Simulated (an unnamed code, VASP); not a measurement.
Two plane-wave programs on GaSb

The input INCAR:

```
SYSTEM = GaSb
PREC = Accurate
ENCUT = 400
EDIFF = 1E-6
ISMEAR = 0
SIGMA = 0.01
LREAL = .False.
LASPH = .True.
NELM = 120
ALGO = Normal
ISIF = 2
LWAVE = .False.
LCHARG = .False.
LDIPOL = .True.
IDIPOL = 3
DIPOL = 0.5 0.5 0.500
GGA = PE
IVDW = 12
NBANDS = 16
GGA_COMPAT = .False.
NELMDL = -8
```

File KPOINTS:

```
Automatic mesh
0
Gamma
  9 9 1
  0 0 0
```

Contents of POSCAR:

```
GaSb
1.0
    4.3580000000      0.0000000000      0.0000000000
   -2.1790000000      3.7741387097      0.0000000000
    0.0000000000      0.0000000000     28.0000000000
Ga Sb
1 1
Direct
    0.3333333333      0.6666666667      0.5161964286
    0.6666666667      0.3333333333      0.4838035714
```

Input for the unnamed code:

```yaml
crystal:
  lattice:
    - [4.358, 0.0, 0.0]
    - [-2.179, 3.7741387097, 0.0]
    - [0.0, 0.0, 28.0]
  atoms:
    - { symbol: Ga, position: [0.3333333333, 0.6666666667, 0.5161964286] }
    - { symbol: Sb, position: [0.6666666667, 0.3333333333, 0.4838035714] }
  periodic: [true, true, false]
basis:
  ecutwfc: 420
kpoints:
  mp_grid: { grid: [9, 9, 1] }
hamiltonian:
  xc: pbe
  dispersion: d3bj
scf:
  occupations: { method: gaussian, width: 0.01 }
output:
  forces: true
  stress: true
  eigenvalues: true
```

Alike in both runs: task single point; functional PBE; dispersion D3(BJ); k mesh 9 × 9 × 1; occupations gaussian, width 0.01 eV; no spin polarisation.

```csv
,VASP,unnamed code
version,VASP 6.6.1,unnamed code
potentials or method,"VASP PAW PBE potentials, release 64 (Ga_d, Sb), cutoff 400 eV","scalar-relativistic, plane waves, PAW"
valence electrons in the cell,18,28
```

```csv
,VASP,unnamed code,unnamed code less VASP
gap on the k mesh at the Fermi level (eV),0.68,0.68,+0.001
least direct gap on the mesh (eV),0.98,0.99,+0.014
rms of the force components (eV/Å),0.374,0.383,+0.0088
```

Atom by atom the forces differ by 0.009 eV/Å (rms over components). VASP's potentials hold 18 valence electrons a cell and the unnamed code's 28, so a difference there can come from the potentials and not from the codes.

Spin-orbit coupling is off throughout.

Run times:

- unnamed code: 19 s of wall time on 1 thread of an Arm Neoverse V1, started by `dft run input.yaml --threads 1 --pin off --max-ram 3072MiB --backend cpu --events-out ev --progress --plain --runs-dir out`.

Each time is that of a single run on a host shared with other jobs, which can slow it. A run may also have computed things that aren't shown. The unnamed code was a development build.
